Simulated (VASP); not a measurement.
Wanted: the native input for a VASP 6.6.1 run.

```yaml
Task: single point
Functional: PBE
Dispersion: D3(BJ)
Potentials_or_basis: VASP PAW PBE potentials, release 64 (C, H)
Cutoff: 520 eV
k_mesh: 1 × 1 × 1
Occupations: fermi-dirac, width 0.05 eV
Spin: no spin polarisation
Dipole_correction: no
Further_INCAR_settings: LREAL = Auto; ALGO = Normal; EDIFF = 1e-07; NBANDS = 58
```

The structure of H4C lies in POSCAR:

```
H4C
1.0
    7.9581140000      0.0000000000      0.0000000000
    0.0000000000      7.9581140000      0.0000000000
    0.0000000000      0.0000000000      7.9581140000
C H
8 32
Direct
    0.8150423580      0.6166033812      0.7706851146
    0.4062897315      0.5165796821      0.0382879662
    1.0218752835      0.1537927202      0.1989416085
    0.7914940651      0.0703056026      0.6267691063
    0.1926210155      0.3121342569      0.6931416162
    0.2328818109      0.8266782808      0.4088782845
    0.5326890266      0.3839980176      0.4585005945
    0.6381034501      0.9338142178      0.1720382493
    0.7796947870      0.4879925068      0.7560710993
    0.7167904355      0.7070142499      0.7959172236
    0.8863280923      0.6464973988      0.6537227288
    0.9013065156      0.6206495660      0.8747549985
    0.3978832171      0.6276361460      0.1278066637
    0.2871534637      0.4530973042      0.0561188241
    0.4996535611      0.4300265113      0.1054772525
    0.4356434200      0.5605725176     -0.0858369207
    0.9004269102      0.2337739821      0.1855213434
    1.0950333207      0.1884868701      0.3124107043
    1.0846539771      0.1978735163      0.0816650779
    0.9726299472      0.0301578992      0.2184437167
    0.8526517715      0.1903717388      0.6081340378
    0.8700930899     -0.0171271736      0.5598688332
    0.6573291109      0.0678804048      0.5835804815
    0.7974376844      0.0696898788      0.7632461661
    0.2799532653      0.2775406334      0.8016472245
    0.0661965888      0.2701645139      0.7328243853
    0.2207181249      0.2263852968      0.5904665352
    0.1914900943      0.4453442110      0.6639387171
    0.3629000540      0.7936176838      0.3938119007
    0.1729304204      0.7178836594      0.4813452031
    0.1598996948      0.8583692066      0.2918153723
    0.2290743762      0.9386017843      0.4912596125
    0.5393991591      0.3528474209      0.5896371929
    0.4057745340      0.4064782183      0.4210545363
    0.5842213369      0.2803176733      0.3814974251
    0.6051685110      0.4949413894      0.4428561843
    0.7201831992      0.8209985431      0.1917539759
    0.5525681085      0.9425348770      0.2747635935
    0.5519649505      0.8987933573      0.0704186947
    0.6979417485      1.0410506811      0.1312999537
```

One way to write it, as run:

INCAR

```
SYSTEM = H4C
ALGO = Normal ; EDIFF = 1E-7
ENCUT = 520 ; GGA = PE
ISIF = 2 ; ISMEAR = -1
IVDW = 12 ; LASPH = .True.
LCHARG = .False. ; LREAL = Auto
LWAVE = .False. ; NBANDS = 58
NELM = 80 ; PREC = Accurate
SIGMA = 0.05
```

KPOINTS

```
k-points
0
Gamma
  1 1 1
  0 0 0
```

Potentials or basis: VASP PAW PBE potentials, release 64 (C, H).

The run is started by

```sh
$ cat potpaw_PBE.64/C/POTCAR potpaw_PBE.64/H/POTCAR > POTCAR
$ mpirun -np 1 vasp_gam > vasp.out
```

Results of the run:

```yaml
Pressure: 0.1 GPa
Largest_force: 3.526 eV/Å
Band_gap_on_the_k_mesh: 6.77 eV
Dispersion_energy_per_atom: -0.026 eV
```

Caveat: the k points lie up to 0.79 Å⁻¹ apart.

It took 110 s on 1 thread of AMD EPYC 7R13 Processor (Zen 3) (shared host), peak memory 0.42 GiB.
